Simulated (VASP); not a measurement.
AlAsH2, 4 atoms in the cell. The cell holds a slab with vacuum, 4 atoms: a = 4.068 Å, b = 4.068 Å, c = 32.000 Å, α = 90.00°, β = 90.00°, γ = 120.00°. 

```yaml
Program: VASP 6.6.1
Task: single point
Functional: PBE
Dispersion: D3(BJ)
Potentials_or_basis: VASP PAW PBE potentials, release 64 (Al, As, H)
Cutoff: 400 eV
k_mesh: 6 × 6 × 1
Occupations: gaussian, width 0.1 eV
Spin: no spin polarisation
Dipole_correction: yes
Further_INCAR_settings: ALGO = Normal; EDIFF = 1e-06; NBANDS = 13; NELMDL = -8
```

Potentials or basis: VASP PAW PBE potentials, release 64 (Al, As, H).

Command:

```sh
$ cat potpaw_PBE.64/Al/POTCAR potpaw_PBE.64/As/POTCAR potpaw_PBE.64/H/POTCAR > POTCAR
$ mpirun -np 1 vasp_std > vasp.out
```

Hardware: 1 thread of Intel Xeon 8481C, on a shared host.

Task: How long does it take, and how much memory?

Result: Run time: 88 s on 1 thread of Intel Xeon 8481C, on a shared host, peak memory 0.42 GiB. Counts: scf iterations 26, k points 7.
